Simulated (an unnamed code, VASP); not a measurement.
Two plane-wave programs on InP

```xyz
8
Lattice="5.5403 0.0000 0.0000 0.0000 -5.5403 0.0000 0.0000 0.0000 -5.5403" Properties=species:S:1:pos:R:3 pbc="T T T"
In    0.0000   -5.5403   -5.5403
In    2.7702   -2.7702   -5.5403
In    2.7702   -5.5403   -2.7702
In    0.0000   -2.7702   -2.7702
P     2.7702   -5.5403   -5.5403
P     0.0000   -2.7702   -5.5403
P     0.0000   -5.5403   -2.7702
P     2.7702   -2.7702   -2.7702
```

Alike in both runs: task single point; functional PBE; k mesh 12 × 12 × 12; occupations gaussian, width 0.15 eV; no spin polarisation.

|  | VASP | unnamed code |
| --- | --- | --- |
| version | VASP 6.6.1 | unnamed code |
| potentials or method | VASP PAW PBE potentials, release 64 (In_d, P) | scalar-relativistic, plane waves, PAW |
| plane-wave cutoff (eV) | 520 | 420 |
| valence electrons in the cell | 72 | 72 |

VASP gave:

* gap on the k mesh at the Fermi level (eV): none
* pressure (GPa): -0.1

**Question.** What did the unnamed code give for the same quantities?

**Answer.** gap on the k mesh at the Fermi level (eV): none; pressure (GPa): 0.0.

A gap of «none» marks a metal or a gap that the smearing closes.

Run times:

|  | VASP | unnamed code |
| --- | --- | --- |
| wall time | not given | 55 s |
| run on | 1 core | 1 thread |
| processor | Intel Xeon Platinum 8488C (Sapphire Rapids) | Arm Neoverse V1 |
| launch command | `mpirun -np 1 vasp_std > vasp.out` | `dft run input.yaml --threads 1 --pin off --max-ram 2560MiB --backend cpu --events-out ev --progress --plain --runs-dir out` |

Each run was timed once on a shared host, so it is rough. A time includes anything else that the run computed. The unnamed code was a development build.
